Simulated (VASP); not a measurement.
# Lu2Hf (Fd-3m) in VASP: single point with PBE

Aim: the single point of Lu2Hf with PBE.

All numbers are computed with VASP 6.6.1; they aren't measurements. Logs are shortened: lines on timing, memory, paths and dates and some standing lists are left out, and cuts for length are marked.

### Step 1. The cell of the first run

The structure is cubic, space group Fd-3m (No. 227). Conventional cell: a = 8.264 Å, b = 8.264 Å, c = 8.264 Å, α = 90.00°, β = 90.00°, γ = 90.00°. Within 3.8 Å of Lu (site symmetry -3m) lie 6 Lu at 2.92 Å and 6 Hf at 3.43 Å. Within 4.5 Å of Hf (site symmetry -43m) lie 12 Lu at 3.43 Å and 4 Hf at 3.58 Å.

### Step 2. Single point, PBE

File INCAR:

```
  PREC = Accurate
  ENCUT = 600
  EDIFF = 1E-6
  ISMEAR = -1
  SIGMA = 0.1
  LREAL = False
  LASPH = True
  NELM = 120
  ALGO = Normal
  ISIF = 2
  LWAVE = False
  LCHARG = False
  GGA = PE
  NBANDS = 69
  GGA_COMPAT = False
```

File KPOINTS:

```
Automatic mesh
0
Gamma
  7 7 7
```

File POSCAR:

```
Lu2Hf
1.0
    0.0000000000      4.1322420000      4.1322420000
    4.1322420000      0.0000000000      4.1322420000
    4.1322420000      4.1322420000      0.0000000000
Lu Hf
4 2
Direct
    0.6250000000      0.6250000000      0.6250000000
    0.1250000000      0.6250000000      0.6250000000
    0.6250000000      0.6250000000      0.1250000000
    0.6250000000      0.1250000000      0.6250000000
    0.0000000000      0.0000000000      0.0000000000
    0.2500000000      0.2500000000      0.2500000000
```

Potentials or basis: VASP PAW PBE potentials, release 64 (Lu, Hf_pv).

Command:

```bash
$ cat potpaw_PBE.64/Lu/POTCAR potpaw_PBE.64/Hf_pv/POTCAR > POTCAR
$ mpirun -np 1 vasp_std > vasp.out
```

OUTCAR:

```text
PREC = Accurate
   ENCUT = 600
   EDIFF = 1E-6
   ISMEAR = -1
   LREAL = False
   LASPH = True
   NELM = 120
   ISIF = 2
   GGA = PE

 ion  position               nearest neighbor table
   1  0.625  0.625  0.625-   2 2.92   3 2.92   4 2.92   3 2.92   4 2.92   2 2.92   6 3.43   5 3.43
                             6 3.43   5 3.43   6 3.43   5 3.43
   2  0.125  0.625  0.625-   1 2.92   3 2.92   4 2.92   1 2.92   3 2.92   4 2.92   5 3.43   6 3.43
                             5 3.43   6 3.43   6 3.43   5 3.43
   3  0.625  0.625  0.125-   1 2.92   1 2.92   2 2.92   4 2.92   4 2.92   2 2.92   6 3.43   5 3.43
                             6 3.43   5 3.43   6 3.43   5 3.43
   4  0.625  0.125  0.625-   1 2.92   3 2.92   1 2.92   2 2.92   3 2.92   2 2.92   6 3.43   5 3.43
                             5 3.43   6 3.43   6 3.43   5 3.43
   5  0.000  0.000  0.000-   4 3.43   2 3.43   3 3.43   3 3.43   1 3.43   2 3.43   4 3.43   1 3.43
                             1 3.43   2 3.43   3 3.43   4 3.43   6 3.58   6 3.58   6 3.58   6 3.58
   6  0.250  0.250  0.250-   2 3.43   4 3.43   4 3.43   1 3.43   3 3.43   3 3.43   2 3.43   2 3.43
                             3 3.43   1 3.43   4 3.43   1 3.43   5 3.58   5 3.58   5 3.58   5 3.58

  LATTYP: Found a face centered cubic cell.
 ALAT       =     8.2644840000

  Lattice vectors:

 A1 = (   0.0000000000,   4.1322420000,   4.1322420000)
 A2 = (   4.1322420000,   0.0000000000,   4.1322420000)
 A3 = (   4.1322420000,   4.1322420000,   0.0000000000)

Analysis of symmetry for initial positions (statically):
=====================================================================
 Subroutine PRICEL returns:
 Original cell was already a primitive cell.

 Routine SETGRP: Setting up the symmetry group for a
 face centered cubic supercell.

 Subroutine GETGRP returns: Found 48 space group operations
 (whereof 24 operations were pure point group operations)
 out of a pool of 48 trial point group operations.

The static configuration has the point symmetry T_d .
 The point group associated with its full space group is O_h .

Analysis of symmetry for dynamics (positions and initial velocities):
=====================================================================
 Subroutine PRICEL returns:
 Original cell was already a primitive cell.

 Routine SETGRP: Setting up the symmetry group for a
 face centered cubic supercell.

 Subroutine GETGRP returns: Found 48 space group operations
 (whereof 24 operations were pure point group operations)
 out of a pool of 48 trial point group operations.

The dynamic configuration has the point symmetry T_d .
 The point group associated with its full space group is O_h .

[... 104 lines left out ...]
   NSW    =      0    number of steps for IOM
   IBRION =     -1    ionic relax: 0-MD 1-quasi-New 2-CG
   NFREE  =      0    steps in history (QN), initial steepest desc. (CG)
   ISIF   =      2    stress and relaxation
   ISYM   =      2    0-nonsym 1-usesym 2-fastsym
   POTIM  = 0.5000    time-step for ionic-motion
   TEBEG  =    0.0;   TEEND  =   0.0 temperature during run
   PSTRESS=    0.0 pullay stress
   NELECT =     120.0000    total number of electrons
   NUPDOWN=      -1.0000    fix difference up-down
   EMIN   =  10.00;   EMAX   =-10.00  energy-range for DOS
   EFERMI =   0.00;   METHOD = LEGACY
   ISMEAR =    -1;   SIGMA  =   0.10  broadening in eV -4-tet -1-fermi 0-gaus
   EFERMI_NEDOS =   21; number of points for ismear=-14 and -15
   IALGO  =     38    algorithm
   IMIX   =      4    mixing-type and parameters
     AMIX     =   0.40;   BMIX     =  1.00
     AMIX_MAG =   1.60;   BMIX_MAG =  1.00
  volume/ion in A,a.u.               =      23.52       158.72
  Fermi-wavevector in a.u.,A,eV,Ry     =   1.550980  2.930927 32.729340  2.405539
  Thomas-Fermi vector in A             =   2.655565
   LORBIT       =      0    0 simple, 1 ext, 2 COOP (PROOUT), +10 PAW based schemes
   GGA     = PE    functional components
   LHFCALC =     F    Hartree Fock is set to
   AEXX    =    0.0000 exact exchange contribution
   IVDW    =     0    specifies the selected vdW correction
   LEPSILON=     F    determine dielectric tensor
   LRPA    =     F    only Hartree local field effects (RPA)
 non-spin polarized calculation
  energy-cutoff  :      600.00
  volume of cell :      141.12
 maximum number of plane-waves:      4729
   NGX = 23   NGY = 23   NGZ = 23

 number of electron     120.0000021 magnetization

 Free energy of the ion-electron system (eV)
  ---------------------------------------------------
  ext. energy  EPLUGINS =         0.00000000
  ---------------------------------------------------
  free energy    TOTEN  =       -34.12558983 eV

  energy without entropy =      -33.70647002  energy(sigma->0) =      -33.91602993

 E-fermi :   3.4065     XC(G=0): -11.4940

 val. band max:        3.4061240569   @ k =   0.2857   0.1429   0.0000
 cond. band min:       3.4079293488   @ k =  -0.2857   0.2857   0.0000
 fundamental gap:      0.0018052919
 Fermi energy:         3.4064727057

 k-point     1 :       0.0000    0.0000    0.0000
  band No.  band energies     occupation
      1     -52.3369      2.00000
      2     -52.1684      2.00000
      3     -52.1684      2.00000
      4     -52.1684      2.00000
      5     -27.4015      2.00000
      6     -27.4015      2.00000
[... 1429 lines left out ...]
     68       5.5257      0.00000
     69       6.1812      0.00000

------------------------ aborting loop because EDIFF is reached ----------------------------------------

  FORCE on cell =-STRESS in cart. coord.  units (eV):
  Direction    XX          YY          ZZ          XY          YZ          ZX
  --------------------------------------------------------------------------------------
  -------------------------------------------------------------------------------------
  Total        8.2472697      8.2472697      8.2472697     -0.0000000      0.0000000     -0.0000000
  in kB       93.6339918     93.6339918     93.6339918     -0.0000000      0.0000000     -0.0000000
  external PRESSURE =      93.6339918 kB  Pullay stress =       0.0000000 kB

 VOLUME and BASIS-vectors are now :
 -----------------------------------------------------------------------------
  energy-cutoff  :      600.00
  volume of cell :      141.12
      direct lattice vectors                 reciprocal lattice vectors
     0.000000000  4.132242000  4.132242000    -0.120999690  0.120999690  0.120999690
     4.132242000  0.000000000  4.132242000     0.120999690 -0.120999690  0.120999690
     4.132242000  4.132242000  0.000000000     0.120999690  0.120999690 -0.120999690

 POSITION                                       TOTAL-FORCE (eV/Angst)
 -----------------------------------------------------------------------------------
      5.16530      5.16530      5.16530        -0.000000      0.000000     -0.000000
      5.16530      3.09918      3.09918        -0.000000      0.000000     -0.000000
      3.09918      3.09918      5.16530        -0.000000      0.000000     -0.000000
      3.09918      5.16530      3.09918        -0.000000     -0.000000     -0.000000
      0.00000      0.00000      0.00000         0.000000      0.000000      0.000000
      2.06612      2.06612      2.06612        -0.000000     -0.000000     -0.000000
 -----------------------------------------------------------------------------------
    total drift:                                0.000000      0.000000      0.000000

  FREE ENERGIE OF THE ION-ELECTRON SYSTEM (eV)
  ---------------------------------------------------
  free  energy   TOTEN  =       -34.1255898319 eV

  energy  without entropy=      -33.7064700213  energy(sigma->0) =      -33.91602993
```

Wall time 5.8 min (1 thread of Intel Xeon (Emerald Rapids), shared host); peak memory 0.44 GiB.

What came out:

```yaml
Free_energy: -34.1256 eV
Pressure: 9.4 GPa
Band_gap_on_the_k_mesh: zero (bands 60 and 61 overlap by 0.26 eV)
```

Caveat: the cell stands under pressure; spin-orbit coupling is left out, which moves the levels of the heavy elements.
